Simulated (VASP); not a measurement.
# CdPbS3 (R3c) in VASP: a series of runs

CdPbS3 is run at these levels: PBEsol, r2SCAN+rVV10; tasks: single point.

Everything below comes from runs of VASP 6.6.1. Logs are shortened: lines on timing, memory, paths and dates and some standing lists are left out, and cuts for length are marked.

### 1 The cell of the first run

The structure is trigonal, space group R3c (No. 161). Conventional cell: a = 6.710 Å, b = 6.710 Å, c = 17.959 Å, α = 90.00°, β = 90.00°, γ = 120.00°. Cd (site symmetry 3) has 6 S at 2.60 to 2.73 Å within 3.4 Å. Pb (site symmetry 3) has 6 S at 2.61 to 2.79 Å within 3.4 Å. Within 3.9 Å of S (site symmetry 1) lie 2 Cd at 2.60 to 2.73 Å and 2 Pb at 2.61 to 2.79 Å and 8 S at 3.41 to 3.84 Å.

### 2 Single point, PBEsol

INCAR

```
PREC = Accurate ; ENCUT = 500
EDIFF = 1E-6 ; ISMEAR = -1
SIGMA = 0.03 ; LREAL = False
LASPH = True ; NELM = 120
ALGO = Normal ; ISIF = 2
LWAVE = False ; LCHARG = False
GGA = PS ; NBANDS = 55
GGA_COMPAT = False
```

KPOINTS

```
Automatic mesh
0
Gamma
  4 4 4
```

POSCAR

```
CdPbS3
1.0
    3.3549318037      1.9369707784      5.9861894269
   -3.3549318037      1.9369707784      5.9861894269
    0.0000000000     -3.8739415616      5.9861894253
Cd Pb S
2 2 6
Direct
    0.7007940894      0.7007940894      0.7007940894
    0.2007940894      0.2007940894      0.2007940894
    0.9848064738      0.9848064738      0.9848064738
    0.4848064738      0.4848064738      0.4848064738
    0.8043181289      0.3907202654      0.0908620425
    0.0908620425      0.8043181289      0.3907202654
    0.3907202654      0.0908620425      0.8043181289
    0.8907202654      0.3043181289      0.5908620425
    0.3043181289      0.5908620425      0.8907202654
    0.5908620425      0.8907202654      0.3043181289
```

Potentials or basis: VASP PAW PBE potentials, release 64 (Cd, Pb_d, S).

The run is started by

```
$ cat potpaw_PBE.64/Cd/POTCAR potpaw_PBE.64/Pb_d/POTCAR potpaw_PBE.64/S/POTCAR > POTCAR
$ mpirun -np 1 vasp_std > vasp.out
```

OUTCAR:

```text
PREC = Accurate
   ENCUT = 500
   EDIFF = 1E-6
   ISMEAR = -1
   LREAL = False
   LASPH = True
   NELM = 120
   ISIF = 2
   GGA = PS

 ion  position               nearest neighbor table
   1  0.701  0.701  0.701-   7 2.60   5 2.60   6 2.60   8 2.73  10 2.73   9 2.73   4 3.88
   2  0.201  0.201  0.201-  10 2.60   8 2.60   9 2.60   5 2.73   7 2.73   6 2.73   3 3.88
   3  0.985  0.985  0.985-   9 2.61   8 2.61  10 2.61   5 2.79   6 2.79   7 2.79   2 3.88
   4  0.485  0.485  0.485-   6 2.61   5 2.61   7 2.61   8 2.79   9 2.79  10 2.79   1 3.88
   5  0.804  0.391  0.091-   1 2.60   4 2.61   2 2.73   3 2.79
   6  0.091  0.804  0.391-   1 2.60   4 2.61   2 2.73   3 2.79
   7  0.391  0.091  0.804-   1 2.60   4 2.61   2 2.73   3 2.79
   8  0.891  0.304  0.591-   2 2.60   3 2.61   1 2.73   4 2.79
   9  0.304  0.591  0.891-   2 2.60   3 2.61   1 2.73   4 2.79
  10  0.591  0.891  0.304-   2 2.60   3 2.61   1 2.73   4 2.79

  LATTYP: Found a trigonal (rhomboedric) cell.
 ALAT       =     7.1303497150
 COS(alpha) =     0.5572325081

  Lattice vectors:

 A1 = (   3.3549318037,   1.9369707784,   5.9861894269)
 A2 = (  -3.3549318037,   1.9369707784,   5.9861894269)
 A3 = (   0.0000000000,  -3.8739415616,   5.9861894253)

Analysis of symmetry for initial positions (statically):
=====================================================================
 Subroutine PRICEL returns:
 Original cell was already a primitive cell.

 Routine SETGRP: Setting up the symmetry group for a
 trigonal (rhombohedral) supercell.

 Subroutine GETGRP returns: Found  6 space group operations
 (whereof  3 operations were pure point group operations)
 out of a pool of 12 trial point group operations.

The static configuration has the point symmetry C_3 .
 The point group associated with its full space group is C_3v.

Analysis of symmetry for dynamics (positions and initial velocities):
=====================================================================
 Subroutine PRICEL returns:
 Original cell was already a primitive cell.

 Routine SETGRP: Setting up the symmetry group for a
 trigonal (rhombohedral) supercell.

 Subroutine GETGRP returns: Found  6 space group operations
 (whereof  3 operations were pure point group operations)
 out of a pool of 12 trial point group operations.

The dynamic configuration has the point symmetry C_3 .
 The point group associated with its full space group is C_3v.

 Subroutine INISYM returns: Found  6 space group operations
 (whereof  3 operations are pure point group operations),
 and found     1 'primitive' translations

----------------------------------------------------------------------------------------

                                     Primitive cell

  volume of cell :     233.4041

  direct lattice vectors                    reciprocal lattice vectors
     3.354931804  1.936970778  5.986189427     0.149034326  0.086045008  0.055683726
    -3.354931804  1.936970778  5.986189427    -0.149034326  0.086045008  0.055683726
     0.000000000 -3.873941562  5.986189425     0.000000000 -0.172090016  0.055683726

  length of vectors
     7.130349715  7.130349715  7.130349715     0.180874683  0.180874683  0.180874683

  position of ions in fractional coordinates (direct lattice)
     0.700794089  0.700794089  0.700794089
     0.200794089  0.200794089  0.200794089
     0.984806474  0.984806474  0.984806474
     0.484806474  0.484806474  0.484806474
     0.804318129  0.390720265  0.090862042
     0.090862042  0.804318129  0.390720265
     0.390720265  0.090862042  0.804318129
     0.890720265  0.304318129  0.590862042
     0.304318129  0.590862042  0.890720265
     0.590862042  0.890720265  0.304318129

  ion indices of the primitive-cell ions
   primitive index   ion index
                 1           1
                 2           2
                 3           3
                 4           4
                 5           5
                 6           6
                 7           7
                 8           8
                 9           9
                10          10

----------------------------------------------------------------------------------------

 KPOINTS: Automatic mesh

Automatic generation of k-mesh.
 Grid dimensions read from file:
 generate k-points for:    4    4    4

 Generating k-lattice:

  Cartesian coordinates                     Fractional coordinates (reciprocal lattice)
     0.037258581  0.021511252  0.013920932     0.250000000 -0.000000000 -0.000000000
    -0.037258581  0.021511252  0.013920932    -0.000000000  0.250000000 -0.000000000
     0.000000000 -0.043022504  0.013920932    -0.000000000 -0.000000000  0.250000000

  Length of vectors
     0.045218671  0.045218671  0.045218671

  Shift w.r.t. Gamma in fractional coordinates (k-lattice)
     0.000000000  0.000000000  0.000000000

 Subroutine IBZKPT returns following result:
 ===========================================

 Found     13 irreducible k-points:

 Following reciprocal coordinates:
            Coordinates               Weight
  0.000000  0.000000  0.000000      1.000000
  0.250000  0.000000  0.000000      6.000000
  0.500000  0.000000  0.000000      3.000000
  0.250000  0.250000  0.000000      6.000000
  0.500000  0.250000 -0.000000     12.000000
 -0.250000  0.250000  0.000000      6.000000
  0.500000  0.500000  0.000000      3.000000
  0.250000  0.250000  0.250000      2.000000
  0.500000  0.250000  0.250000      6.000000
 -0.250000  0.250000  0.250000      6.000000
  0.500000  0.500000  0.250000      6.000000
 -0.250000  0.500000  0.250000      6.000000
  0.500000  0.500000  0.500000      1.000000
   k-points           NKPTS =     13   k-points in BZ     NKDIM =     13   number of bands    NBANDS=     55
   number of dos      NEDOS =    301   number of ions     NIONS =     10
   total plane-waves  NPLWV = 157464
   dimension x,y,z NGX =    54 NGY =   54 NGZ =   54
   dimension x,y,z NGXF=   108 NGYF=  108 NGZF=  108
   ions per type =               2   2   6
   NGX,Y,Z   is equivalent  to a cutoff of  12.59, 12.59, 12.59 a.u.
   NGXF,Y,Z  is equivalent  to a cutoff of  25.18, 25.18, 25.18 a.u.
 SYSTEM =  unknown system
   PREC   = accura    normal or accurate (medium, high low for compatibility)
   ISTART =      0    job   : 0-new  1-cont  2-samecut
   ICHARG =      2    charge: 1-file 2-atom 10-const
   ISPIN  =      1    spin polarized calculation?
   LNONCOLLINEAR =      F non collinear calculations
   LSORBIT =      F    spin-orbit coupling
   LASPH  =      T    aspherical Exc in radial PAW
   ENCUT  =  500.0 eV  36.75 Ry    6.06 a.u.  13.00 13.00 13.00*2*pi/ulx,y,z
   NELM   =    120;   NELMIN=  2; NELMDL= -5     # of ELM steps
   EDIFF  = 0.1E-05   stopping-criterion for ELM
   LREAL  =      F    real-space projection
   EDIFFG = 0.1E-04   stopping-criterion for IOM
   NSW    =      0    number of steps for IOM
   IBRION =     -1    ionic relax: 0-MD 1-quasi-New 2-CG
   NFREE  =      0    steps in history (QN), initial steepest desc. (CG)
   ISIF   =      2    stress and relaxation
   ISYM   =      2    0-nonsym 1-usesym 2-fastsym
   POTIM  = 0.5000    time-step for ionic-motion
   TEBEG  =    0.0;   TEEND  =   0.0 temperature during run
   PSTRESS=    0.0 pullay stress
   NELECT =      88.0000    total number of electrons
   NUPDOWN=      -1.0000    fix difference up-down
   EMIN   =  10.00;   EMAX   =-10.00  energy-range for DOS
   EFERMI =   0.00;   METHOD = LEGACY
   ISMEAR =    -1;   SIGMA  =   0.03  broadening in eV -4-tet -1-fermi 0-gaus
   EFERMI_NEDOS =   21; number of points for ismear=-14 and -15
   IALGO  =     38    algorithm
   IMIX   =      4    mixing-type and parameters
     AMIX     =   0.40;   BMIX     =  1.00
     AMIX_MAG =   1.60;   BMIX_MAG =  1.00
  volume/ion in A,a.u.               =      23.34       157.51
  Fermi-wavevector in a.u.,A,eV,Ry     =   1.182677  2.234936 19.030814  1.398725
  Thomas-Fermi vector in A             =   2.318927
   LORBIT       =      0    0 simple, 1 ext, 2 COOP (PROOUT), +10 PAW based schemes
   GGA     = PS    functional components
   LHFCALC =     F    Hartree Fock is set to
   AEXX    =    0.0000 exact exchange contribution
   IVDW    =     0    specifies the selected vdW correction
   LEPSILON=     F    determine dielectric tensor
   LRPA    =     F    only Hartree local field effects (RPA)
 non-spin polarized calculation
  energy-cutoff  :      500.00
  volume of cell :      233.40
 maximum number of plane-waves:      5950
 NGX is ok and might be reduce to    54
   NGX = 25   NGY = 25   NGZ = 25

 number of electron      88.0000008 magnetization

 Free energy of the ion-electron system (eV)
  ---------------------------------------------------
  ext. energy  EPLUGINS =         0.00000000
  ---------------------------------------------------
  free energy    TOTEN  =       -38.57641662 eV

  energy without entropy =      -38.57336230  energy(sigma->0) =      -38.57488946

 E-fermi :   3.6024     XC(G=0):  -9.8670

 val. band max:        3.5642326800   @ k =   0.0000   0.0000   0.0000
 cond. band min:       3.8585399330   @ k =   0.2500   0.2500   0.2500
 fundamental gap:      0.2943072531
 Fermi energy:         3.6024414430

 k-point     1 :       0.0000    0.0000    0.0000
  band No.  band energies     occupation
      1     -13.0655      2.00000
      2     -13.0655      2.00000
      3     -12.9595      2.00000
      4     -12.9595      2.00000
      5     -12.9023      2.00000
      6     -12.8763      2.00000
[... 47 lines left out ...]
     54       9.2046      0.00000
     55      10.1317      0.00000

 k-point     2 :       0.2500    0.0000    0.0000
  band No.  band energies     occupation
      1     -13.0516      2.00000
      2     -13.0509      2.00000
      3     -12.9777      2.00000
      4     -12.9757      2.00000
      5     -12.8960      2.00000
      6     -12.8788      2.00000
[... 630 lines left out ...]
 k-point    13 :       0.5000    0.5000    0.5000
  band No.  band energies     occupation
      1     -13.0139      2.00000
      2     -13.0139      2.00000
      3     -13.0139      2.00000
      4     -13.0139      2.00000
      5     -12.8901      2.00000
      6     -12.8901      2.00000
[... 47 lines left out ...]
     54       8.9721      0.00000
     55      10.8452      0.00000

------------------------ aborting loop because EDIFF is reached ----------------------------------------

  FORCE on cell =-STRESS in cart. coord.  units (eV):
  Direction    XX          YY          ZZ          XY          YZ          ZX
  --------------------------------------------------------------------------------------
  -------------------------------------------------------------------------------------
  Total        0.2222163      0.2222163      0.2118567      0.0000000      0.0000000      0.0000000
  in kB        1.5253799      1.5253799      1.4542674      0.0000000      0.0000000      0.0000000
  external PRESSURE =       1.5016757 kB  Pullay stress =       0.0000000 kB

 VOLUME and BASIS-vectors are now :
 -----------------------------------------------------------------------------
  energy-cutoff  :      500.00
  volume of cell :      233.40
      direct lattice vectors                 reciprocal lattice vectors
     3.354931804  1.936970778  5.986189427     0.149034326  0.086045008  0.055683726
    -3.354931804  1.936970778  5.986189427    -0.149034326  0.086045008  0.055683726
     0.000000000 -3.873941562  5.986189425     0.000000000 -0.172090016  0.055683726

 POSITION                                       TOTAL-FORCE (eV/Angst)
 -----------------------------------------------------------------------------------
      0.00000     -0.00000     12.58526         0.000000     -0.000000      0.007636
      0.00000     -0.00000      3.60597         0.000000     -0.000000      0.007636
      0.00000     -0.00000     17.68571         0.000000      0.000000     -0.008461
      0.00000     -0.00000      8.70643         0.000000      0.000000     -0.008461
      1.38759      1.96276      7.69764        -0.003766     -0.023893      0.000275
     -2.39360      0.22031      7.69764         0.022575      0.008685      0.000275
      1.00600     -2.18307      7.69764        -0.018809      0.015208      0.000275
      1.96734      0.02579     10.69074         0.003766     -0.023893      0.000275
     -0.96134     -1.71666     10.69074        -0.022575      0.008685      0.000275
     -1.00600      1.69087     10.69074         0.018809      0.015208      0.000275
 -----------------------------------------------------------------------------------
    total drift:                                0.000000      0.000000      0.000332

  FREE ENERGIE OF THE ION-ELECTRON SYSTEM (eV)
  ---------------------------------------------------
  free  energy   TOTEN  =       -38.5764166153 eV

  energy  without entropy=      -38.5733622995  energy(sigma->0) =      -38.57488946
```

Wall time 5.2 min (1 thread of Oxide Virtual Turin-like, shared host); peak memory 0.44 GiB.

Results:

```yaml
Free_energy: -38.5764 eV
Pressure: 0.2 GPa
Largest_force: 0.024 eV/Å
Band_gap_on_the_k_mesh: zero (filled and empty bands touch)
```

Forces on the atoms (eV/Å):
```
Cd   0.000  0.000  0.008
Cd   0.000  0.000  0.008
Pb   0.000  0.000 -0.008
Pb   0.000  0.000 -0.008
S   -0.004 -0.024  0.000
S    0.023  0.009  0.000
S   -0.019  0.015  0.000
S    0.004 -0.024  0.000
S   -0.023  0.009  0.000
S    0.019  0.015  0.000
```

Levels at points of the mesh, in eV from the Fermi level:
```
           k point  band 42  band 43  band 44  band 45  band 46  band 47
(0.00, 0.00, 0.00)    -0.59    -0.41    -0.04    -0.04     1.34     2.52
(0.50, 0.00, 0.00)    -0.92    -0.31    -0.31     0.61     0.61     3.56
(0.50, 0.50, 0.00)    -0.85    -0.35    -0.13     0.62     0.96     3.17
(0.50, 0.50, 0.50)    -0.38    -0.38    -0.38     0.58     0.58     3.34
```

Caveat: semilocal functionals underestimate gaps, and a narrow one can read as zero; the PAW data sets were made with another functional, which shifts forces and pressure a little; spin-orbit coupling is left out, which moves the levels of the heavy elements.

(Part 1 of 2 ends here.)

The gap in the log of VASP goes by the Fermi energy; the results here count the filled bands.